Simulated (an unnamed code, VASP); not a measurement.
# Hf3AlN4 in VASP and in the unnamed code

Contents of INCAR:

```
SYSTEM = Hf3AlN4
PREC     = Accurate       ! precision mode
ENCUT    = 600            ! plane-wave cutoff, eV
EDIFF    = 1E-7           ! SCF threshold, eV
ISMEAR   = 0              ! smearing method
SIGMA    = 0.1            ! smearing width, eV
LREAL    = .False.        ! projectors in reciprocal space
LASPH    = .True.         ! aspherical terms in the spheres
NELM     = 100            ! most SCF steps
ALGO     = Normal         ! electronic algorithm
ISIF     = 3              ! what is computed and relaxed
LWAVE    = .False.        ! write WAVECAR
LCHARG   = .False.        ! write CHGCAR
GGA      = PE             ! functional
IBRION   = 2              ! ionic algorithm
NSW      = 90             ! ionic steps
EDIFFG   = -0.04          ! ionic threshold
```

Contents of KPOINTS:

```
regular mesh
0
Gamma
  4 4 4
  0 0 0
```

Contents of POSCAR:

```
Hf3AlN4
1.0
    4.8724416100      0.0000000000      0.0000000000
    0.0000000000      4.8724416100      0.0000000000
    0.0000000000      0.0000000000      4.8724416100
Hf Al N
3 1 4
Direct
    0.5000000000      0.0000000000      0.5000000000
    0.0000000000      0.5000000000      0.5000000000
    0.5000000000      0.5000000000      0.0000000000
    0.0000000000      0.0000000000      0.0000000000
    0.5000000000      0.5000000000      0.5000000000
    0.0000000000      0.5000000000      0.0000000000
    0.5000000000      0.0000000000      0.0000000000
    0.0000000000      0.0000000000      0.5000000000
```

Input for the unnamed code:

```yaml
crystal:
  lattice:
    - [4.87244161, 0.0, 0.0]
    - [0.0, 4.87244161, 0.0]
    - [0.0, 0.0, 4.87244161]
  atoms:
    - { symbol: Hf, position: [0.5, 0.0, 0.5] }
    - { symbol: Hf, position: [0.0, 0.5, 0.5] }
    - { symbol: Hf, position: [0.5, 0.5, 0.0] }
    - { symbol: Al, position: [0.0, 0.0, 0.0] }
    - { symbol: "N", position: [0.5, 0.5, 0.5] }
    - { symbol: "N", position: [0.0, 0.5, 0.0] }
    - { symbol: "N", position: [0.5, 0.0, 0.0] }
    - { symbol: "N", position: [0.0, 0.0, 0.5] }
basis:
  ecutwfc: 420
kpoints:
  mp_grid: { grid: [4, 4, 4] }
hamiltonian:
  xc: pbe
scf:
  occupations: { method: gaussian, width: 0.1 }
  lower_state_search: "off"
output:
  forces: true
  stress: true
  eigenvalues: true
relax:
  adjacent_minimum: "off"
  f_tol: 0.04
  max_steps: 70
  cell: { stress_tol: 0.4 }
```

Alike in both runs: task relaxation of cell and atoms; functional PBE; k mesh 4 × 4 × 4; occupations gaussian, width 0.1 eV; no spin polarisation.

|  | VASP | unnamed code |
| --- | --- | --- |
| version | VASP 6.6.1 | unnamed code |
| potentials or method | VASP PAW PBE potentials, release 64 (Hf_pv, Al, N), cutoff 600 eV | scalar-relativistic, plane waves, PAW |
| valence electrons in the cell | 53 | 101 |

The unnamed code gave:

```
gap on the k mesh at the Fermi level, each at its own relaxed structure (eV) : none
relaxed volume (Å³/atom)                                                     : 11.35
relaxed length of the cell vector where the two differ most in proportion (Å)              : 4.494
```

What did VASP give for the same quantities?

gap on the k mesh at the Fermi level, each at its own relaxed structure (eV): none; relaxed volume (Å³/atom): 11.22; relaxed length of the cell vector where the two differ most in proportion (Å): 4.477.

A gap of «none» marks a metal or a gap that the smearing closes. VASP's potentials hold 53 valence electrons a cell and the unnamed code's 101, so a difference there can come from the potentials and not from the codes.

Spin-orbit coupling is off throughout. Noted on VASP's run: the volume moved by over 15 %.

Cost of the runs:

|  | VASP | unnamed code |
| --- | --- | --- |
| wall time | not given | 38 s |
| run on | 1 core | 1 thread |
| processor | Intel Xeon 8259CL | Intel Xeon Platinum 8259CL (Skylake/Cascade Lake) |
| launch command | `mpirun -np 1 vasp_std > vasp.out` | `dft run input.yaml --threads 1 --pin off --max-ram 2560MiB --backend cpu --events-out ev --progress --plain --runs-dir out` |

Each time is that of a single run on a host shared with other jobs, which can slow it. The unnamed code's time covers its whole relaxation, of 6 steps. The unnamed code was a development build.
